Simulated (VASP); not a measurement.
Ni: single point with LDA

Ni:

```xyz
1
Lattice="0.0000 1.7619 1.7619 1.7619 0.0000 1.7619 1.7619 1.7619 0.0000" Properties=species:S:1:pos:R:3 pbc="T T T"
Ni    0.0000    0.0000    0.0000
```

```
Program                : VASP 6.6.1
Task                   : single point
Functional             : LDA
Potentials or basis    : VASP PAW LDA potentials, release 64 (Ni)
Cutoff                 : 520 eV
k mesh                 : 16 × 16 × 16
Occupations            : fermi-dirac, width 0.1 eV
Spin                   : no spin polarisation
Dipole correction      : no
Further INCAR settings : ALGO = Normal; EDIFF = 1e-07; NBANDS = 11
```

```
Pressure               : -18.0 GPa
Band gap on the k mesh : zero (band 5 reaches 8.96 eV, above the bottom of band 6 at 8.01 eV)
```

Levels at points of the mesh, in eV from the Fermi level:
```csv
k point,band 2,band 3,band 4,band 5,band 6,band 7,band 8,band 9
"(0.00, 0.00, 0.00)",-1.88,-1.88,-1.88,-0.76,-0.76,23.86,27.60,27.60
"(0.50, 0.00, 0.00)",-1.91,-1.91,-0.10,-0.04,-0.04,6.00,22.38,24.65
"(0.50, 0.50, 0.00)",-3.70,-0.04,0.14,0.14,2.61,9.50,14.89,14.89
```

Run time: 15 s on 1 thread of Intel(R) Xeon(R) Platinum 8259CL CPU @ 2.50GHz (Skylake/Cascade Lake), with other jobs on the host, peak memory 0.13 GiB.

Caveat: the run has no spin polarisation. Spin polarisation is off, so any magnetic state and its effect on volume and gap are missing.
